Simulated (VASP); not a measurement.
The system is HfTa2N4.

```
Hf Ta N
1.0
     2.92887    0.00000    0.00000
    -1.46444    2.53648    0.00000
     0.00000    0.00000   11.72891
Hf Ta N
1 2 4
Direct
  0.00000 0.00000 0.52245
  0.00000 0.00000 0.77320
  0.66667 0.33333 0.23121
  0.00000 0.00000 0.34562
  0.66667 0.33333 0.65714
  0.66667 0.33333 0.88393
  0.00000 0.00000 0.12046
```

The cell was generated, and may not be a known phase.

```yaml
Program: VASP 6.6.1
Task: relaxation of cell and atoms
Functional: PBE
Potentials_or_basis: VASP PAW PBE potentials, release 64 (Hf_pv, Ta_pv, N)
Cutoff: 600 eV
k_mesh: 5 × 5 × 1
Occupations: gaussian, width 0.15 eV
Spin: no spin polarisation
```

At the start: pressure 8.6 GPa; volume 12.45 Å³/atom.

**Question.** Where does the relaxation end?

**Answer.** Over 12 steps the energy falls by 280.5 meV/atom and the volume is 13.35 Å³/atom (+7.2 %); space group P3m1 (No. 156, to 0.1 Å) before and after.

The path:
```tsv
step	energy change (eV)	largest force (eV/Å)	pressure (GPa)	volume (Å³)
1	0.0000	6.1894	8.56	87.13
2	-1.2438	3.4893	2.21	95.14
3	-1.8932	1.8053	2.18	92.02
4	-1.8943	1.8793	2.13	92.18
5	-1.8923	1.4885	-2.81	94.75
6	-1.9564	0.3500	-0.53	93.40
7	-1.9602	0.1667	0.89	93.03
8	-1.9604	0.1745	0.61	93.10
9	-1.9625	0.1219	-0.17	93.48
10	-1.9625	0.1034	-0.10	93.45
11	-1.9633	0.0843	0.04	93.44
12	-1.9636	0.0788	0.17	93.44
```

Final structure:
```
CELL_PARAMETERS angstrom
3.08040 0.00000 0.00000
-1.54020 2.66771 0.00000
0.00000 0.00000 11.37050
ATOMIC_POSITIONS crystal
Hf 0.00000 0.00000 0.51986
Ta 0.00000 0.00000 0.78834
Ta 0.66667 0.33333 0.22325
N 0.00000 0.00000 0.34199
N 0.66667 0.33333 0.65301
N 0.66667 0.33333 0.87349
N 0.00000 0.00000 0.13406
```

Caveat: the k points lie up to 0.55 Å⁻¹ apart in the final cell; the relaxation stopped at a loose force limit of 0.08 eV/Å, so its end isn't a converged minimum.

Run time: the PBE cell relaxation behind this (7 atoms in its input) took 5.7 min of wall time on one MPI rank of Intel Xeon (Emerald Rapids). Command: `mpirun -np 1 vasp_std > vasp.out`. The host was shared, so the time is rough.
